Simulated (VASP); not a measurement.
A run of VASP 6.6.1:

INCAR

```
SYSTEM = BaF2
ALGO     = Normal         ! electronic algorithm
EDIFF    = 1E-8           ! SCF threshold, eV
ENCUT    = 600            ! plane-wave cutoff, eV
GGA      = PS             ! functional
GGA_COMPAT= .False.      
IBRION   = 6              ! ionic algorithm
ISIF     = 3              ! what is computed and relaxed
ISMEAR   = 0              ! smearing method
LASPH    = .True.         ! aspherical terms in the spheres
LCHARG   = .False.        ! write CHGCAR
LREAL    = .False.        ! projectors in reciprocal space
LWAVE    = .False.        ! write WAVECAR
NELM     = 120            ! most SCF steps
NFREE    = 2            
NSW      = 1              ! ionic steps
POTIM    = 0.015          ! step
PREC     = Accurate       ! precision mode
SIGMA    = 0.01           ! smearing width, eV
```

The input KPOINTS:

```
k-points
0
Gamma
  6 6 6
  0 0 0
```

The input POSCAR:

```
BaF2
1.0
    0.0000000000      2.9771511247      2.9771511247
    2.9771511247      0.0000000000      2.9771511247
    2.9771511247      2.9771511247      0.0000000000
Ba F
1 2
Direct
    0.0000000000      0.0000000000      0.0000000000
    0.2500000000      0.2500000000      0.2500000000
    0.7500000000      0.7500000000      0.7500000000
```

Potentials or basis: VASP PAW PBE potentials, release 64 (Ba_sv, F).

Launch:

```sh
$ cat potpaw_PBE.64/Ba_sv/POTCAR potpaw_PBE.64/F/POTCAR > POTCAR
$ mpirun -np 1 vasp_std > vasp.out
```

Hardware: 1 thread of Intel(R) Xeon(R) 6975P-C (Granite Rapids), on a shared host.

Question: Estimate the wall time of this run.

Answer: It took 3.9 min on 1 thread of Intel(R) Xeon(R) 6975P-C (Granite Rapids), on a shared host, peak memory 0.29 GiB. Counts: scf iterations 178, k points 16.
